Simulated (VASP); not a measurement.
Here is a VASP 6.6.1 calculation.

The input INCAR:

```
PREC     = Accurate       # precision mode
ENCUT    = 520            # plane-wave cutoff, eV
EDIFF    = 1E-7           # SCF threshold, eV
ISMEAR   = 0              # smearing method
SIGMA    = 0.02           # smearing width, eV
LREAL    = F              # projectors in reciprocal space
LASPH    = T              # aspherical terms in the spheres
NELM     = 100            # most SCF steps
ALGO     = Normal         # electronic algorithm
ISIF     = 2              # what is computed and relaxed
LWAVE    = F              # write WAVECAR
LCHARG   = F              # write CHGCAR
GGA      = PE             # functional
NBANDS   = 44             # bands
```

File KPOINTS:

```
Automatic mesh
0
Gamma
  6 6 4
```

File POSCAR:

```
SiO2
1.0
    5.1127510006      0.0000000000      0.0000000000
   -2.5563755003      4.4277722498      0.0000000000
    0.0000000000      0.0000000000      8.3452076319
Si O
4 8
Direct
    0.3333333333      0.6666666667      0.0624424152
    0.6666666667      0.3333333333      0.5624424152
    0.3333333333      0.6666666667      0.4375575848
    0.6666666667      0.3333333333      0.9375575848
    0.3333333333      0.6666666667      0.2500000000
    0.6666666667      0.3333333333      0.7500000000
    0.5000000000      0.0000000000      0.0000000000
    0.5000000000      0.5000000000      0.5000000000
    0.0000000000      0.5000000000      0.0000000000
    0.5000000000      0.0000000000      0.5000000000
    0.5000000000      0.5000000000      0.0000000000
    0.0000000000      0.5000000000      0.5000000000
```

Potentials or basis: VASP PAW PBE potentials, release 64 (Si, O).

The run is started by

```sh
$ cat potpaw_PBE.64/Si/POTCAR potpaw_PBE.64/O/POTCAR > POTCAR
$ mpirun -np 1 vasp_std > vasp.out
```

(1) What does it give for the pressure?

(2) Predict the band gap on the k mesh.

Results:

(1) 16.6 GPa.

(2) 5.62 eV.

Caveat: the cell stands under pressure.

Cost: the PBE single point behind this (12 atoms in its input) took 1.9 min of wall time on one MPI rank of Intel Xeon Platinum 8488C (Sapphire Rapids). The host was shared with other jobs, which can slow a run.
